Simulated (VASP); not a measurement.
# MnAs (P6_3/mmc) in VASP: further runs

The runs below take MnAs through single point, with PBE, r2SCAN.

Program: VASP 6.6.1. These are calculated values, not measurements. Logs are shortened: lines on timing, memory, paths and dates and some standing lists are left out, and cuts for length are marked.

### 1 The cell of the first run

Symmetry: P6_3/mmc, No. 194, hexagonal system. Conventional cell: a = 3.710 Å, b = 3.710 Å, c = 5.691 Å, α = 90.00°, β = 90.00°, γ = 120.00°. Within 3.4 Å of Mn (site symmetry -3m) lie 6 As at 2.57 Å and 2 Mn at 2.85 Å. Within 3.4 Å of As (site symmetry -6m2) lie 6 Mn at 2.57 Å.

### 2 Single point, PBE, collinear spin, antiferromagnetic start

The input, INCAR:

```
SYSTEM = MnAs
PREC     = Accurate       ! precision mode
ENCUT    = 520            ! plane-wave cutoff, eV
EDIFF    = 1E-7           ! SCF threshold, eV
ISMEAR   = -1             ! smearing method
SIGMA    = 0.1            ! smearing width, eV
LREAL    = .False.        ! projectors in reciprocal space
LASPH    = .True.         ! aspherical terms in the spheres
NELM     = 150            ! most SCF steps
ALGO     = Normal         ! electronic algorithm
ISIF     = 2              ! what is computed and relaxed
LWAVE    = .False.        ! write WAVECAR
LCHARG   = .False.        ! write CHGCAR
ISPIN    = 2              ! spin polarisation
MAGMOM   = 4 -4 0 0       ! initial moments
LORBIT   = 11             ! projections on sites
LMAXMIX  = 4              ! l up to which the mixer works
GGA      = PE             ! functional
NBANDS   = 30             ! bands
```

The input, KPOINTS:

```
regular mesh
0
Gamma
  7 7 4
  0 0 0
```

The input, POSCAR:

```
MnAs
1.0
    3.7100000000      0.0000000000      0.0000000000
   -1.8550000000      3.2129540000      0.0000000000
    0.0000000000      0.0000000000      5.6910000000
Mn As
2 2
Direct
    0.0000000000      0.0000000000      0.0000000000
    0.0000000000      0.0000000000      0.5000000000
    0.3333333333      0.6666666667      0.2500000000
    0.6666666667      0.3333333333      0.7500000000
```

Potentials or basis: VASP PAW PBE potentials, release 64 (Mn_pv, As).

Started as:

```sh
cat potpaw_PBE.64/Mn_pv/POTCAR potpaw_PBE.64/As/POTCAR > POTCAR
mpirun -np 1 vasp_std > vasp.out
```

OUTCAR:

```text
SYSTEM = MnAs
   PREC = Accurate
   ENCUT = 520
   EDIFF = 1E-7
   ISMEAR = -1
   LREAL = .False.
   LASPH = .True.
   NELM = 150
   ISIF = 2
   ISPIN = 2
   LORBIT = 11
   GGA = PE

 ion  position               nearest neighbor table
   1  0.000  0.000  0.000-   3 2.57   4 2.57   4 2.57   3 2.57   4 2.57   3 2.57   2 2.85   2 2.85

   2  0.000  0.000  0.500-   3 2.57   4 2.57   4 2.57   3 2.57   4 2.57   3 2.57   1 2.85   1 2.85

   3  0.333  0.667  0.250-   1 2.57   2 2.57   1 2.57   2 2.57   1 2.57   2 2.57
   4  0.667  0.333  0.750-   1 2.57   2 2.57   1 2.57   2 2.57   1 2.57   2 2.57

  LATTYP: Found a hexagonal cell.
 ALAT       =     3.7100000000
 C/A-ratio  =     1.5339622642

  Lattice vectors:

 A1 = (   3.7100000000,   0.0000000000,   0.0000000000)
 A2 = (  -1.8550000000,   3.2129540000,   0.0000000000)
 A3 = (   0.0000000000,   0.0000000000,   5.6910000000)

Analysis of symmetry for initial positions (statically):
=====================================================================
 Subroutine PRICEL returns:
 Original cell was already a primitive cell.

 Routine SETGRP: Setting up the symmetry group for a
 hexagonal supercell.

 Subroutine GETGRP returns: Found 24 space group operations
 (whereof 12 operations were pure point group operations)
 out of a pool of 24 trial point group operations.

The static configuration has the point symmetry D_3d.
 The point group associated with its full space group is D_6h.

Analysis of symmetry for dynamics (positions and initial velocities):
=====================================================================
 Subroutine PRICEL returns:
 Original cell was already a primitive cell.

 Routine SETGRP: Setting up the symmetry group for a
 hexagonal supercell.

 Subroutine GETGRP returns: Found 24 space group operations
 (whereof 12 operations were pure point group operations)
 out of a pool of 24 trial point group operations.

The dynamic configuration has the point symmetry D_3d.
 The point group associated with its full space group is D_6h.

Analysis of structural, dynamic, and magnetic symmetry:
=====================================================================
 Subroutine PRICEL returns:
 Original cell was already a primitive cell.

 Routine SETGRP: Setting up the symmetry group for a
 hexagonal supercell.

 Subroutine GETGRP returns: Found 24 space group operations
 (whereof 12 operations were pure point group operations)
 out of a pool of 24 trial point group operations.

The overall configuration has the point symmetry D_3d.
 The point group associated with its full space group is D_6h.

 Subroutine INISYM returns: Found 24 space group operations
 (whereof 12 operations are pure point group operations),
 and found     1 'primitive' translations

----------------------------------------------------------------------------------------

                                     Primitive cell

  volume of cell :      67.8371

  direct lattice vectors                    reciprocal lattice vectors
     3.710000000  0.000000000  0.000000000     0.269541779  0.155620031  0.000000000
    -1.855000000  3.212954000  0.000000000     0.000000000  0.311240061  0.000000000
     0.000000000  0.000000000  5.691000000     0.000000000  0.000000000  0.175716043

  length of vectors
     3.710000000  3.709999785  5.691000000     0.311240043  0.311240061  0.175716043

  position of ions in fractional coordinates (direct lattice)
     0.000000000  0.000000000  0.000000000
     0.000000000  0.000000000  0.500000000
     0.333333333  0.666666667  0.250000000
     0.666666667  0.333333333  0.750000000

  ion indices of the primitive-cell ions
   primitive index   ion index
                 1           1
                 2           2
                 3           3
                 4           4

----------------------------------------------------------------------------------------

 KPOINTS: regular mesh

Automatic generation of k-mesh.
 Grid dimensions read from file:
 generate k-points for:    7    7    4

 Generating k-lattice:

  Cartesian coordinates                     Fractional coordinates (reciprocal lattice)
     0.038505968  0.022231433  0.000000000     0.142857143  0.000000000  0.000000000
     0.000000000  0.044462866  0.000000000     0.000000000  0.142857143  0.000000000
     0.000000000  0.000000000  0.043929011     0.000000000  0.000000000  0.250000000

  Length of vectors
     0.044462863  0.044462866  0.043929011

  Shift w.r.t. Gamma in fractional coordinates (k-lattice)
     0.000000000  0.000000000  0.000000000

 Subroutine IBZKPT returns following result:
 ===========================================

 Found     24 irreducible k-points:

 Following reciprocal coordinates:
            Coordinates               Weight
  0.000000  0.000000  0.000000      1.000000
  0.142857  0.000000  0.000000      6.000000
  0.285714  0.000000  0.000000      6.000000
  0.428571  0.000000  0.000000      6.000000
  0.142857  0.142857  0.000000      6.000000
  0.285714  0.142857  0.000000     12.000000
[... 16 lines left out ...]
  0.428571  0.142857  0.500000      6.000000
  0.285714  0.285714  0.500000      6.000000
   k-points           NKPTS =     24   k-points in BZ     NKDIM =     24   number of bands    NBANDS=     30
   number of dos      NEDOS =    301   number of ions     NIONS =      4
   total plane-waves  NPLWV =  32928
   dimension x,y,z NGX =    28 NGY =   28 NGZ =   42
   dimension x,y,z NGXF=    56 NGYF=   56 NGZF=   84
   ions per type =               2   2
   NGX,Y,Z   is equivalent  to a cutoff of  12.55, 12.55, 12.27 a.u.
   NGXF,Y,Z  is equivalent  to a cutoff of  25.09, 25.09, 24.54 a.u.
 SYSTEM =  MnAs
   PREC   = accura    normal or accurate (medium, high low for compatibility)
   ISTART =      0    job   : 0-new  1-cont  2-samecut
   ICHARG =      2    charge: 1-file 2-atom 10-const
   ISPIN  =      2    spin polarized calculation?
   LNONCOLLINEAR =      F non collinear calculations
   LSORBIT =      F    spin-orbit coupling
   LASPH  =      T    aspherical Exc in radial PAW
   ENCUT  =  520.0 eV  38.22 Ry    6.18 a.u.   6.90  6.90 10.58*2*pi/ulx,y,z
   NELM   =    150;   NELMIN=  2; NELMDL= -5     # of ELM steps
   EDIFF  = 0.1E-06   stopping-criterion for ELM
   LREAL  =      F    real-space projection
   EDIFFG = 0.1E-05   stopping-criterion for IOM
   NSW    =      0    number of steps for IOM
   IBRION =     -1    ionic relax: 0-MD 1-quasi-New 2-CG
   NFREE  =      0    steps in history (QN), initial steepest desc. (CG)
   ISIF   =      2    stress and relaxation
   ISYM   =      2    0-nonsym 1-usesym 2-fastsym
   POTIM  = 0.5000    time-step for ionic-motion
   TEBEG  =    0.0;   TEEND  =   0.0 temperature during run
   PSTRESS=    0.0 pullay stress
   NELECT =      36.0000    total number of electrons
   NUPDOWN=      -1.0000    fix difference up-down
   EMIN   =  10.00;   EMAX   =-10.00  energy-range for DOS
   EFERMI =   0.00;   METHOD = LEGACY
   ISMEAR =    -1;   SIGMA  =   0.10  broadening in eV -4-tet -1-fermi 0-gaus
   EFERMI_NEDOS =   21; number of points for ismear=-14 and -15
   IALGO  =     38    algorithm
   IMIX   =      4    mixing-type and parameters
     AMIX     =   0.40;   BMIX     =  1.00
     AMIX_MAG =   1.60;   BMIX_MAG =  1.00
  volume/ion in A,a.u.               =      16.96       114.45
  Fermi-wavevector in a.u.,A,eV,Ry     =   1.325419  2.504680 23.901853  1.756737
  Thomas-Fermi vector in A             =   2.454882
   LORBIT       =     11    0 simple, 1 ext, 2 COOP (PROOUT), +10 PAW based schemes
   GGA     = PE    functional components
   LHFCALC =     F    Hartree Fock is set to
   AEXX    =    0.0000 exact exchange contribution
   IVDW    =     0    specifies the selected vdW correction
   LEPSILON=     F    determine dielectric tensor
   LRPA    =     F    only Hartree local field effects (RPA)
 spin polarized calculation
  energy-cutoff  :      520.00
  volume of cell :       67.84
 maximum number of plane-waves:      1844
 NGX is ok and might be reduce to    28

 number of electron      35.9999984 magnetization       0.0000000

 number of electron      35.9999984 magnetization      -0.0000000

 Free energy of the ion-electron system (eV)
  ---------------------------------------------------
  ext. energy  EPLUGINS =         0.00000000
  ---------------------------------------------------
  free energy    TOTEN  =       -28.14819108 eV

  energy without entropy =      -28.02807980  energy(sigma->0) =      -28.08813544

 E-fermi :   6.6520     XC(G=0): -11.1726

 val. band max:        6.6437696968   @ k =   0.1429   0.0000   0.5000
 cond. band min:       6.6523846892   @ k =   0.1429   0.0000   0.2500
 fundamental gap:      0.0086149924
 Fermi energy:         6.6520132284

 spin component 1

 k-point     1 :       0.0000    0.0000    0.0000
  band No.  band energies     occupation
      1     -42.9826      1.00000
      2     -42.9826      1.00000
      3     -42.9273      1.00000
      4     -39.8178      1.00000
      5     -39.7642      1.00000
      6     -39.7642      1.00000
[... 22 lines left out ...]
     29      17.2454      0.00000
     30      17.2454      0.00000

 k-point     2 :       0.1429    0.0000    0.0000
  band No.  band energies     occupation
      1     -42.9838      1.00000
      2     -42.9829      1.00000
      3     -42.9271      1.00000
      4     -39.8176      1.00000
      5     -39.7658      1.00000
      6     -39.7646      1.00000
[... 718 lines left out ...]
 k-point    24 :       0.2857    0.2857    0.5000
  band No.  band energies     occupation
      1     -42.9878      1.00000
      2     -42.9862      1.00000
      3     -42.9254      1.00000
      4     -39.8174      1.00000
      5     -39.7709      1.00000
      6     -39.7688      1.00000
[... 22 lines left out ...]
     29      15.8977      0.00000
     30      15.9717      0.00000
 Fermi energy:         6.6520132284

 spin component 2

 k-point     1 :       0.0000    0.0000    0.0000
  band No.  band energies     occupation
      1     -42.9826      1.00000
      2     -42.9826      1.00000
      3     -42.9273      1.00000
      4     -39.8178      1.00000
      5     -39.7642      1.00000
      6     -39.7642      1.00000
[... 22 lines left out ...]
     29      17.2454      0.00000
     30      17.2454      0.00000

 k-point     2 :       0.1429    0.0000    0.0000
  band No.  band energies     occupation
      1     -42.9838      1.00000
      2     -42.9829      1.00000
      3     -42.9271      1.00000
      4     -39.8176      1.00000
      5     -39.7658      1.00000
      6     -39.7646      1.00000
[... 718 lines left out ...]
 k-point    24 :       0.2857    0.2857    0.5000
  band No.  band energies     occupation
      1     -42.9878      1.00000
      2     -42.9862      1.00000
      3     -42.9254      1.00000
      4     -39.8174      1.00000
      5     -39.7709      1.00000
      6     -39.7688      1.00000
[... 22 lines left out ...]
     29      15.8977      0.00000
     30      15.9717      0.00000

------------------------ aborting loop because EDIFF is reached ----------------------------------------

  FORCE on cell =-STRESS in cart. coord.  units (eV):
  Direction    XX          YY          ZZ          XY          YZ          ZX
  --------------------------------------------------------------------------------------
  -------------------------------------------------------------------------------------
  Total       -2.4333572     -2.4333568     -1.9475549     -0.0000000     -0.0000000      0.0000000
  in kB      -57.4710903    -57.4710814    -45.9974007     -0.0000000     -0.0000000      0.0000000
  external PRESSURE =     -53.6465241 kB  Pullay stress =       0.0000000 kB

 VOLUME and BASIS-vectors are now :
 -----------------------------------------------------------------------------
  energy-cutoff  :      520.00
  volume of cell :       67.84
      direct lattice vectors                 reciprocal lattice vectors
     3.710000000  0.000000000  0.000000000     0.269541779  0.155620031  0.000000000
    -1.855000000  3.212954000  0.000000000     0.000000000  0.311240061  0.000000000
     0.000000000  0.000000000  5.691000000     0.000000000  0.000000000  0.175716043

 POSITION                                       TOTAL-FORCE (eV/Angst)
 -----------------------------------------------------------------------------------
      0.00000      0.00000      0.00000        -0.000000      0.000000     -0.000000
      0.00000      0.00000      2.84550        -0.000000      0.000000     -0.000000
     -0.00000      2.14197      1.42275        -0.000000      0.000000      0.000000
      1.85500      1.07098      4.26825         0.000000     -0.000000     -0.000000
 -----------------------------------------------------------------------------------
    total drift:                               -0.000000      0.000000      0.000000

  FREE ENERGIE OF THE ION-ELECTRON SYSTEM (eV)
  ---------------------------------------------------
  free  energy   TOTEN  =       -28.1481910778 eV

  energy  without entropy=      -28.0280797965  energy(sigma->0) =      -28.08813544

 total charge

# of ion       s       p       d       tot
------------------------------------------
    1        0.276   6.237   5.070  11.583
    2        0.276   6.237   5.070  11.583
    3        1.218   1.505   0.053   2.777
    4        1.218   1.505   0.053   2.777
--------------------------------------------------
tot          2.989  15.485  10.247  28.720

 magnetization (x)

# of ion       s       p       d       tot
------------------------------------------
    1        0.035   0.033   2.953   3.021
    2       -0.035  -0.033  -2.953  -3.021
    3        0.000   0.000   0.000   0.000
    4        0.000   0.000   0.000   0.000
--------------------------------------------------
tot          0.000   0.000   0.000   0.000
```

Wall time 57 s (1 thread of Intel Xeon Platinum 8488C (Sapphire Rapids), shared host); peak memory 0.23 GiB.

Results:

| Item | Value |
| --- | --- |
| Free energy | -28.1482 eV |
| Pressure | -5.4 GPa |
| Band gap on the k mesh | zero (filled and empty bands overlap) |
| Net moment | 0.00 μB per cell |
| Site moments | Mn +3.02, -3.02; As +0.00 μB |
| Valence electrons inside the program's atomic spheres | Mn 11.58; As 2.78 |

Caveat: the cell stands under tension; the antiferromagnetic order is the one typed at the start, and another may lie lower.

[end of part 1 of 2]

The gap in the log of VASP goes by the Fermi energy; the results here count the filled bands.